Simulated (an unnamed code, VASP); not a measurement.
# MnO2 in VASP and in the unnamed code

File INCAR:

```
SYSTEM = MnO2
PREC     = Accurate       ! precision mode
ENCUT    = 700            ! plane-wave cutoff, eV
EDIFF    = 1E-6           ! SCF threshold, eV
ISMEAR   = -1             ! smearing method
SIGMA    = 0.05           ! smearing width, eV
LREAL    = .False.        ! projectors in reciprocal space
LASPH    = .True.         ! aspherical terms in the spheres
NELM     = 200            ! most SCF steps
ALGO     = Normal         ! electronic algorithm
ISIF     = 2              ! what is computed and relaxed
LWAVE    = .False.        ! write WAVECAR
LCHARG   = .True.         ! write CHGCAR
ISPIN    = 2              ! spin polarisation
MAGMOM   = 4 0 0          ! initial moments
LORBIT   = 11             ! projections on sites
LMAXMIX  = 4              ! l up to which the mixer works
LELF     = .True.         ! ELF
LVHAR    = .True.       
NBANDS   = 24             ! bands
GGA_COMPAT= .False.
```

Contents of KPOINTS:

```
regular mesh
0
Gamma
  11 11 6
  0 0 0
```

POSCAR

```
MnO2
1.0
    2.8565781804      0.0000000000      0.0000000000
   -1.4282890902      2.4738692722      0.0000000000
    0.0000000000      0.0000000000      4.6013740589
Mn O
1 2
Direct
    0.0000000000      0.0000000000      0.5000000000
    0.3333333333      0.6666666667      0.7062925700
    0.6666666667      0.3333333333      0.2937074300
```

input.yaml

```yaml
crystal:
  lattice:
    - [2.8565781804, 0.0, 0.0]
    - [-1.4282890902, 2.4738692722, 0.0]
    - [0.0, 0.0, 4.6013740589]
  atoms:
    - { symbol: Mn, position: [0.0, 0.0, 0.5], spin: 4.0 }
    - { symbol: O, position: [0.3333333333, 0.6666666667, 0.70629257] }
    - { symbol: O, position: [0.6666666667, 0.3333333333, 0.29370743] }
hamiltonian:
  xc: lda
  pseudopotentials: { kind: paw }
magnetization:
  spin_polarized: true
kpoints:
  mp_grid: { grid: [11, 11, 6] }
scf:
  occupations: { method: fermi_dirac, width: 0.05 }
output:
  forces: true
  stress: true
  eigenvalues: true
  write_density: true
  write_potential: true
  elf: true
  volumetric_format: npy
```

Alike in both runs: task single point; functional LDA; k mesh 11 × 11 × 6; occupations fermi-dirac, width 0.05 eV; collinear spin.

|  | VASP | unnamed code |
| --- | --- | --- |
| version | VASP 6.6.1 | unnamed code |
| potentials or method | VASP PAW LDA potentials, release 64 (Mn_sv, O) | unnamed-code PAW |
| plane-wave cutoff (eV) | 700 | 420 |
| valence electrons in the cell | 27 | 27 |

The unnamed code gave:

* gap on the k mesh at the Fermi level (eV): 0.44
* least direct gap on the mesh (eV): 0.49
* pressure (GPa): -8.9
* traceless stress, the component that is largest in VASP (GPa): 2.55
* rms of the force components (eV/Å): 0.261
* net moment per atom (μB): 1.00
* size of the moment on the site where the two differ most (μB): 2.47

Question: Which values does VASP return?

Answer: gap on the k mesh at the Fermi level (eV): 0.33; least direct gap on the mesh (eV): 0.36; pressure (GPa): -8.8; traceless stress, the component that is largest in VASP (GPa): 2.35; rms of the force components (eV/Å): 0.250; net moment per atom (μB): 1.00; size of the moment on the site where the two differ most (μB): 2.67.

LDA's correlation is that of Perdew and Zunger in VASP and of Perdew and Wang (1992) in the unnamed code. Site moments also hang on the region over which each program counts them. Atom by atom the forces differ by 0.010 eV/Å (rms over components).

Noted on the unnamed code's run: Pulay correction over one GPa; odd divisions of the mesh miss points on the zone boundary, where band edges often lie, so the gap on the mesh can be too wide.

How long it took:

|  | VASP | unnamed code |
| --- | --- | --- |
| wall time | not given | 9.4 s |
| run on | 1 core | 1 thread |
| processor | Intel Xeon Platinum 8259CL (Skylake/Cascade Lake) | Intel Xeon at 2.3 GHz |
| launch command | `mpirun -np 1 vasp_std > vasp.out` | `dft run input.yaml --threads 1 --pin off --max-ram 3584MiB --backend cpu --events-out ev --progress --plain --runs-dir out` |

Each time is that of a single run on a shared host, so it is rough. A time includes anything else that the run computed. The unnamed code was a development build. These times show the scale of the cost.
